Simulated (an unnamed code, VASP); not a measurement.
## FeNi in VASP and in the unnamed code

```xyz
2
Lattice="2.4270 0.0000 0.0000 0.0000 2.4270 0.0000 0.0000 0.0000 3.5054" Properties=species:S:1:pos:R:3 pbc="T T T"
Fe    0.0000    0.0000    0.0000
Ni    1.2135    1.2135    1.7527
```

Alike in both runs: functional LDA; k mesh 18 × 18 × 12; occupations gaussian, width 0.2 eV; collinear spin.

The unnamed code relaxed the structure, and its values are those at the end. VASP's run is a single point on that final structure, the one shown.

```csv
,VASP,unnamed code
version,VASP 6.6.1,unnamed code
potentials or method,"VASP PAW LDA potentials, release 64 (Fe, Ni)","scalar-relativistic, plane waves, PAW"
plane-wave cutoff (eV),520,420
valence electrons in the cell,18,34
```

VASP gave:

```
gap on the k mesh at the Fermi level (eV)                     : none
pressure (GPa)                                                : -0.8
net moment per atom (μB)                                      : 1.44
size of the moment on the site where the two differ most (μB) : 2.26
```

Problem. What did the unnamed code give for the same quantities?

Solution. gap on the k mesh at the Fermi level (eV): none; pressure (GPa): 0.0; net moment per atom (μB): 1.48; size of the moment on the site where the two differ most (μB): 2.33.

LDA's correlation is that of Perdew and Zunger in VASP and of Perdew and Wang (1992) in the unnamed code. Site moments also hang on the region over which each program counts them. A gap of «none» marks a metal or a gap that the smearing closes. VASP's potentials hold 18 valence electrons a cell and the unnamed code's 34, so a difference there can come from the potentials and not from the codes.

Run times:

|  | VASP | unnamed code |
| --- | --- | --- |
| wall time | not given | 167 s |
| run on | 1 core | 1 thread |
| processor | Intel Xeon 8259CL | Arm Neoverse V1 |
| launch command | `mpirun -np 1 vasp_std > vasp.out` | `dft run input.yaml --threads 1 --pin off --max-ram 3072MiB --backend cpu --events-out ev --progress --plain --runs-dir out` |

Each run was timed once on a shared host, so it is rough. The unnamed code's time covers its whole relaxation, of 6 steps. The unnamed code was a development build. These times show the scale of the cost.
